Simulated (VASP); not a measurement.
# GaN (Cm) in VASP: further runs, part 2 of 2

VASP 6.6.1. The steps go on from the part before.

## 3. Single point, PBE (atom 2 (N) moved by (-0.225, +0.225) A along [1 1 0] and z)

The input, INCAR:

```
SYSTEM = GaN
ALGO = Normal ; EDIFF = 1E-6
ENCUT = 520 ; GGA = PE
ISIF = 2 ; ISMEAR = 0
LASPH = .True. ; LCHARG = .True.
LELF = .True. ; LREAL = .False.
LVHAR = .True. ; LWAVE = .False.
NBANDS = 16 ; NELM = 80
PREC = Accurate ; SIGMA = 0.05
```

The input, KPOINTS:

```
k-points
0
Gamma
  10 10 10
  0 0 0
```

The input, POSCAR:

```
GaN
1.0
    0.0000000000      2.2742384928      2.2742384928
    2.2742384928      0.0000000000      2.2742384928
    2.2742384928      2.2742384928      0.0000000000
Ga N
1 1
Direct
    0.0000000000      0.0000000000      0.0000000000
    0.7994671075      0.7994671075      0.6305758382
```

Potentials or basis: VASP PAW PBE potentials, release 64 (Ga_d, N).

The run is started by

```console
$ cat potpaw_PBE.64/Ga_d/POTCAR potpaw_PBE.64/N/POTCAR > POTCAR
$ mpirun -np 1 vasp_std > vasp.out
```

OUTCAR:

```text
SYSTEM = GaN
   EDIFF = 1E-6
   ENCUT = 520
   GGA = PE
   ISIF = 2
   ISMEAR = 0
   LASPH = .True.
   LREAL = .False.
   NELM = 80
   PREC = Accurate

 ion  position               nearest neighbor table
   1  0.000  0.000  0.000-   2 1.66   2 2.05   2 2.12   2 2.12
   2  0.799  0.799  0.631-   1 1.66   1 2.05   1 2.12   1 2.12

  LATTYP: Found a face centered cubic cell.
 ALAT       =     4.5484769856

  Lattice vectors:

 A1 = (   0.0000000000,   2.2742384928,   2.2742384928)
 A2 = (   2.2742384928,   0.0000000000,   2.2742384928)
 A3 = (   2.2742384928,   2.2742384928,   0.0000000000)

Analysis of symmetry for initial positions (statically):
=====================================================================
 Subroutine PRICEL returns:
 Original cell was already a primitive cell.

 Routine SETGRP: Setting up the symmetry group for a
 face centered cubic supercell.

 Subroutine GETGRP returns: Found  2 space group operations
 (whereof  2 operations were pure point group operations)
 out of a pool of 48 trial point group operations.

The static configuration has the point symmetry C_1h.

Analysis of symmetry for dynamics (positions and initial velocities):
[... 162 lines left out ...]
 cond. band min:       6.5505435974   @ k =   0.0000   0.0000   0.0000
 fundamental gap:      1.2641090518
 Fermi energy:         5.6100161548

 k-point     1 :       0.0000    0.0000    0.0000
  band No.  band energies     occupation
      1     -11.2588      2.00000
      2      -8.6151      2.00000
      3      -8.5903      2.00000
      4      -8.4635      2.00000
      5      -8.3760      2.00000
      6      -8.3649      2.00000
[... 433 lines left out ...]
      3      -8.5636      2.00000
      4      -8.3999      2.00000
      5      -8.3585      2.00000
      6      -8.1623      2.00000
[... 8 lines left out ...]
     15      22.9646      0.00000
     16      23.6791      0.00000

 [... further k-points ...]

------------------------ aborting loop because EDIFF is reached ----------------------------------------

  FORCE on cell =-STRESS in cart. coord.  units (eV):
  Direction    XX          YY          ZZ          XY          YZ          ZX
  --------------------------------------------------------------------------------------
  -------------------------------------------------------------------------------------
  Total        2.3441020      2.3441020      1.7938305      3.1925018     -2.9606618     -2.9606639
  in kB      159.6427058    159.6427058    122.1670187    217.4221188   -201.6328848   -201.6330336
  external PRESSURE =     147.1508101 kB  Pullay stress =       0.0000000 kB

 VOLUME and BASIS-vectors are now :
 -----------------------------------------------------------------------------
  energy-cutoff  :      520.00
  volume of cell :       23.53
      direct lattice vectors                 reciprocal lattice vectors
     0.000000000  2.274238493  2.274238493    -0.219853811  0.219853811  0.219853811
     2.274238493  0.000000000  2.274238493     0.219853811 -0.219853811  0.219853811
     2.274238493  2.274238493  0.000000000     0.219853811  0.219853811 -0.219853811

 POSITION                                       TOTAL-FORCE (eV/Angst)
 -----------------------------------------------------------------------------------
      0.00000      0.00000      0.00000        -4.372739     -4.372739      4.420209
      3.25226      3.25226      3.63636         4.372739      4.372739     -4.420209
 -----------------------------------------------------------------------------------
    total drift:                                0.000358      0.000358     -0.000366

  FREE ENERGIE OF THE ION-ELECTRON SYSTEM (eV)
  ---------------------------------------------------
  free  energy   TOTEN  =       -11.2107021334 eV

  energy  without entropy=      -11.2107021334  energy(sigma->0) =      -11.21070213
```

OSZICAR:

```text
N       E                     dE             d eps       ncg     rms          rms(c)
DAV:   1     0.833107970863E+02    0.83311E+02   -0.94057E+03 10136   0.201E+03
DAV:   2    -0.745904594812E+01   -0.90770E+02   -0.84319E+02 10320   0.331E+02
DAV:   3    -0.134283393205E+02   -0.59693E+01   -0.59465E+01 10600   0.719E+01
DAV:   4    -0.134979871817E+02   -0.69648E-01   -0.69640E-01 11272   0.829E+00
DAV:   5    -0.134989239905E+02   -0.93681E-03   -0.93680E-03 10896   0.857E-01    0.826E+00
DAV:   6    -0.112195520692E+02    0.22794E+01   -0.59140E+00 13800   0.457E+01    0.285E+00
DAV:   7    -0.112238970137E+02   -0.43449E-02   -0.37181E-01  9360   0.717E+00    0.187E+00
DAV:   8    -0.112143965295E+02    0.95005E-02   -0.68110E-02 10560   0.358E+00    0.771E-01
DAV:   9    -0.112103893528E+02    0.40072E-02   -0.14646E-02 13064   0.256E+00    0.223E-01
DAV:  10    -0.112107409253E+02   -0.35157E-03   -0.14071E-03  9960   0.389E-01    0.104E-01
DAV:  11    -0.112106986679E+02    0.42257E-04   -0.13041E-04 12576   0.154E-01    0.991E-03
DAV:  12    -0.112107020475E+02   -0.33796E-05   -0.13824E-05 10552   0.481E-02    0.263E-03
DAV:  13    -0.112107021334E+02   -0.85900E-07   -0.74070E-07  7984   0.198E-02
   1 F= -.11210702E+02 E0= -.11210702E+02  d E =-.182610E-22
```

stdout:

```text
POSCAR found type information on POSCAR GaN
 POSCAR found :  2 types and       2 ions
 scaLAPACK will be used
 LDA part: xc-table for (Slater+PW92), standard interpolation
 POSCAR, INCAR and KPOINTS ok, starting setup
 FFT: planning ... GRIDC
 FFT: planning ... GRID_SOFT
 FFT: planning ... GRID
 WAVECAR not read
 entering main loop
```

It took 71 s on 1 thread of Intel Xeon 8259CL, shared host; peak memory 0.22 GiB.

Results:

* Free energy: -11.2107 eV
* Pressure: 14.7 GPa
* Largest force: 7.601 eV/Å
* Band gap on the k mesh: 1.26 eV

Forces on the atoms (eV/Å):
```
Ga  -4.373 -4.373  4.420
N    4.373  4.373 -4.420
```

Levels at points of the mesh, in eV from the valence-band top:
```csv
k point,band 5,band 6,band 7,band 8,band 9,band 10,band 11,band 12,band 13,band 14
"(0.00, 0.00, 0.00)",-13.66,-13.65,-1.17,-0.03,0.00,1.26,9.62,9.69,11.13,16.60
"(0.50, 0.00, 0.00)",-13.61,-12.14,-6.75,-1.90,-0.49,3.79,8.06,8.44,11.45,14.67
"(0.00, 0.00, 0.50)",-13.57,-12.10,-8.06,-1.41,-1.16,4.73,8.25,10.13,10.71,14.75
"(0.50, 0.50, 0.50)",-13.61,-12.15,-6.98,-1.85,-0.46,3.85,8.11,8.41,11.69,14.62
"(0.50, 0.50, 0.00)",-13.56,-11.69,-6.28,-2.94,-2.71,2.78,6.10,10.89,12.85,14.33
"(0.00, 0.50, 0.50)",-13.56,-11.76,-6.39,-2.78,-2.70,2.75,5.95,10.90,12.98,14.34
```

Caveat: the cell differs from its parent crystal (atom 2 (N) moved by (-0.225, +0.225) A along [1 1 0] and z); the cell stands under pressure; forces of over 1 eV/Å act on the atoms, so gaps and moduli don't describe the material at rest.
